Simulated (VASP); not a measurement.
# Ni (Fm-3m) in VASP: single point with PBEsol+D4

Aim: the single point of Ni with PBEsol+D4.

Everything below comes from runs of VASP 6.6.1. Logs are shortened: lines on timing, memory, paths and dates and some standing lists are left out, and cuts for length are marked.

## 1. The cell of the first run

The structure is cubic, space group Fm-3m (No. 225). Conventional cell: a = 3.445 Å, b = 3.445 Å, c = 3.445 Å, α = 90.00°, β = 90.00°, γ = 90.00°. Ni (site symmetry m-3m) has 12 Ni at 2.44 Å within 3.2 Å.

## 2. Single point, PBEsol+D4, collinear spin, ferromagnetic start

INCAR reads:

```
ALGO = Normal
EDIFF = 1E-6
ENCUT = 600
GGA = PS
GGA_COMPAT = F
ISIF = 2
ISMEAR = 0
ISPIN = 2
IVDW = 13
LASPH = T
LCHARG = F
LMAXMIX = 4
LORBIT = 11
LREAL = F
LWAVE = F
MAGMOM = 0.81
NBANDS = 15
NELM = 200
PREC = Accurate
SIGMA = 0.1
```

KPOINTS reads:

```
k-points
0
Gamma
  20 20 20
```

POSCAR reads:

```
Ni
1.0
    0.0000000000      1.7223975182      1.7223975182
    1.7223975182      0.0000000000      1.7223975182
    1.7223975182      1.7223975182      0.0000000000
Ni
1
Direct
    0.0000000000      0.0000000000      0.0000000000
```

Potentials or basis: VASP PAW PBE potentials, release 64 (Ni).

On the command line:

```bash
> cat potpaw_PBE.64/Ni/POTCAR > POTCAR
> mpirun -np 1 vasp_std > vasp.out
```

OUTCAR:

```text
EDIFF = 1E-6
   ENCUT = 600
   GGA = PS
   ISIF = 2
   ISMEAR = 0
   ISPIN = 2
   IVDW = 13
   LASPH = T
   LORBIT = 11
   LREAL = F
   NELM = 200
   PREC = Accurate

 ion  position               nearest neighbor table
   1  0.000  0.000  0.000-

  LATTYP: Found a face centered cubic cell.
 ALAT       =     3.4447950364

  Lattice vectors:

 A1 = (   0.0000000000,   1.7223975182,   1.7223975182)
 A2 = (   1.7223975182,   0.0000000000,   1.7223975182)
 A3 = (   1.7223975182,   1.7223975182,   0.0000000000)

Analysis of symmetry for initial positions (statically):
=====================================================================
 Subroutine PRICEL returns:
 Original cell was already a primitive cell.

 Routine SETGRP: Setting up the symmetry group for a
 face centered cubic supercell.

 Subroutine GETGRP returns: Found 48 space group operations
 (whereof 48 operations were pure point group operations)
 out of a pool of 48 trial point group operations.

The static configuration has the point symmetry O_h .

Analysis of symmetry for dynamics (positions and initial velocities):
=====================================================================
 Subroutine PRICEL returns:
 Original cell was already a primitive cell.

 Routine SETGRP: Setting up the symmetry group for a
 face centered cubic supercell.

 Subroutine GETGRP returns: Found 48 space group operations
 (whereof 48 operations were pure point group operations)
 out of a pool of 48 trial point group operations.

The dynamic configuration has the point symmetry O_h .

Analysis of structural, dynamic, and magnetic symmetry:
=====================================================================
 Subroutine PRICEL returns:
 Original cell was already a primitive cell.

 Routine SETGRP: Setting up the symmetry group for a
 face centered cubic supercell.

 Subroutine GETGRP returns: Found 48 space group operations
 (whereof 48 operations were pure point group operations)
 out of a pool of 48 trial point group operations.

The overall configuration has the point symmetry O_h .

 Subroutine INISYM returns: Found 48 space group operations
 (whereof 48 operations are pure point group operations),
 and found     1 'primitive' translations

----------------------------------------------------------------------------------------

                                     Primitive cell

  volume of cell :      10.2195

  direct lattice vectors                    reciprocal lattice vectors
     0.000000000  1.722397518  1.722397518    -0.290293033  0.290293033  0.290293033
     1.722397518  0.000000000  1.722397518     0.290293033 -0.290293033  0.290293033
     1.722397518  1.722397518  0.000000000     0.290293033  0.290293033 -0.290293033

  length of vectors
     2.435837930  2.435837930  2.435837930     0.502802283  0.502802283  0.502802283
[... 125 lines left out ...]
  free energy    TOTEN  =        -6.13791431 eV

  energy without entropy =       -6.12960529  energy(sigma->0) =       -6.13375980

 E-fermi :  10.1016     XC(G=0): -13.8114

 val. band max:       10.0998627534   @ k =  -0.4000   0.2500   0.0000
 cond. band min:      10.1019612145   @ k =   0.4000   0.0000   0.0000
 fundamental gap:      0.0020984611
 Fermi energy:        10.1016471725

 spin component 1

 k-point     1 :       0.0000    0.0000    0.0000
  band No.  band energies     occupation
      1       0.5954      1.00000
      2       7.5092      1.00000
      3       7.5092      1.00000
      4       7.5092      1.00000
      5       8.7870      1.00000
      6       8.7870      1.00000
      7      34.3281      0.00000
      8      38.6614      0.00000
      9      38.6614      0.00000
     10      38.6614      0.00000
     11      41.8044      0.00000
     12      41.8044      0.00000
     13      41.8044      0.00000
     14      44.6709      0.00000
[... 403 lines left out ...]
      4       7.7467      1.00000
      5       9.1649      1.00000
      6       9.5412      1.00000
      7      19.7247      0.00000
      8      32.4362      0.00000
      9      35.0016      0.00000
     10      37.1386      0.00000
     11      39.0014      0.00000
     12      40.9201      0.00000
     13      45.4436      0.00000
     14      52.3620      0.00000
     15      53.5797      0.00000

 [... further k-points ...]

 spin component 2

 k-point     1 :       0.0000    0.0000    0.0000
  band No.  band energies     occupation
      1       0.5884      1.00000
      2       8.2249      1.00000
      3       8.2249      1.00000
      4       8.2249      1.00000
      5       9.3943      1.00000
      6       9.3943      1.00000
      7      34.2244      0.00000
      8      38.6598      0.00000
      9      38.6598      0.00000
     10      38.6598      0.00000
     11      41.9308      0.00000
     12      41.9308      0.00000
     13      41.9308      0.00000
     14      44.5860      0.00000
[... 403 lines left out ...]
      4       8.2757      1.00000
      5       9.8813      0.99908
      6      10.2265      0.03878
      7      19.9864      0.00000
      8      32.4246      0.00000
      9      35.0404      0.00000
     10      37.2511      0.00000
     11      39.0669      0.00000
     12      40.9716      0.00000
     13      45.5393      0.00000
     14      52.4572      0.00000
     15      54.0667      0.00000

 [... further k-points ...]

------------------------ aborting loop because EDIFF is reached ----------------------------------------

  DFT-D4 for vdW energy calculation

  Edisp (eV):   -0.27720

  FORCE on cell =-STRESS in cart. coord.  units (eV):
  Direction    XX          YY          ZZ          XY          YZ          ZX
  --------------------------------------------------------------------------------------
  -------------------------------------------------------------------------------------
  Total      -0.02175    -0.02175    -0.02175     0.00000     0.00000     0.00000
  in kB      -3.40919    -3.40919    -3.40919     0.00000     0.00000     0.00000
  external pressure =       -3.41 kB  Pullay stress =        0.00 kB

 VOLUME and BASIS-vectors are now :
 -----------------------------------------------------------------------------
  energy-cutoff  :      600.00
  volume of cell :       10.22
      direct lattice vectors                 reciprocal lattice vectors
     0.000000000  1.722397518  1.722397518    -0.290293033  0.290293033  0.290293033
     1.722397518  0.000000000  1.722397518     0.290293033 -0.290293033  0.290293033
     1.722397518  1.722397518  0.000000000     0.290293033  0.290293033 -0.290293033

 POSITION                                       TOTAL-FORCE (eV/Angst)
 -----------------------------------------------------------------------------------
      0.00000      0.00000      0.00000        -0.000000     -0.000000     -0.000000
 -----------------------------------------------------------------------------------
    total drift:                                0.000000     -0.000000      0.000000

  FREE ENERGIE OF THE ION-ELECTRON SYSTEM (eV)
  ---------------------------------------------------
  free  energy   TOTEN  =        -6.4151148302 eV

  energy  without entropy=       -6.4068058171  energy(sigma->0) =       -6.41096032

 total charge

# of ion       s       p       d       tot
------------------------------------------
    1        0.529   0.562   8.342   9.433

 magnetization (x)

# of ion       s       p       d       tot
------------------------------------------
    1       -0.006  -0.024   0.655   0.625
```

OSZICAR:

```text
N       E                     dE             d eps       ncg     rms          rms(c)
DAV:   1     0.357578134041E+02    0.35758E+02   -0.46473E+03 16353   0.968E+02
DAV:   2    -0.574658023897E+01   -0.41504E+02   -0.38446E+02 17173   0.178E+02
DAV:   3    -0.734035008921E+01   -0.15938E+01   -0.15777E+01 19105   0.334E+01
DAV:   4    -0.734913492874E+01   -0.87848E-02   -0.87834E-02 18816   0.239E+00
DAV:   5    -0.734922043251E+01   -0.85504E-04   -0.85503E-04 19289   0.213E-01    0.112E+01
DAV:   6    -0.646193737248E+01    0.88728E+00   -0.14342E+01 22280   0.426E+01    0.557E+00
DAV:   7    -0.615938504739E+01    0.30255E+00   -0.22068E+00 19725   0.150E+01    0.207E+00
DAV:   8    -0.614113330447E+01    0.18252E-01   -0.26265E-02 20455   0.112E+00    0.956E-01
DAV:   9    -0.613848341558E+01    0.26499E-02   -0.17266E-03 25595   0.240E-01    0.275E-01
DAV:  10    -0.613796352322E+01    0.51989E-03   -0.32305E-04 25742   0.903E-02    0.608E-02
DAV:  11    -0.613791214739E+01    0.51376E-04   -0.56384E-05 23761   0.478E-02    0.296E-02
DAV:  12    -0.613791407556E+01   -0.19282E-05   -0.21500E-06 15285   0.980E-03    0.665E-03
DAV:  13    -0.613791430635E+01   -0.23079E-06   -0.31772E-07 12755   0.516E-03
   1 F= -.64151148E+01 E0= -.64109603E+01  d E =-.830901E-02  mag=     0.6205
```

stdout:

```text
POSCAR found type information on POSCAR Ni
 POSCAR found :  1 types and       1 ions
 scaLAPACK will be used
 -----------------------------------------------------------------------------
|                                                                             |
|                                                                             |
|     You enforced a specific xc type in the INCAR file but a different       |
|     I HOPE YOU KNOW WHAT YOU ARE DOING!                                     |
|                                                                             |
 -----------------------------------------------------------------------------

 LDA part: xc-table for (Slater+PW92), standard interpolation
 POSCAR, INCAR and KPOINTS ok, starting setup
 FFT: planning ... GRIDC
 FFT: planning ... GRID_SOFT
 FFT: planning ... GRID
 WAVECAR not read
 entering main loop
```

It took 90 s on 1 thread of Intel Xeon (Emerald Rapids), shared host; peak memory 0.19 GiB.

Results:

| Property | Result |
| --- | --- |
| Free energy | -6.4151 eV |
| Pressure | -0.3 GPa |
| Net moment | 0.62 μB per cell |
| Site moments | Ni +0.62 μB |
| Valence electrons inside the program's atomic spheres | Ni 9.43 |
| Dispersion energy per atom | -0.277 eV |

Caveat: the PAW data sets were made with another functional, which shifts forces and pressure a little.
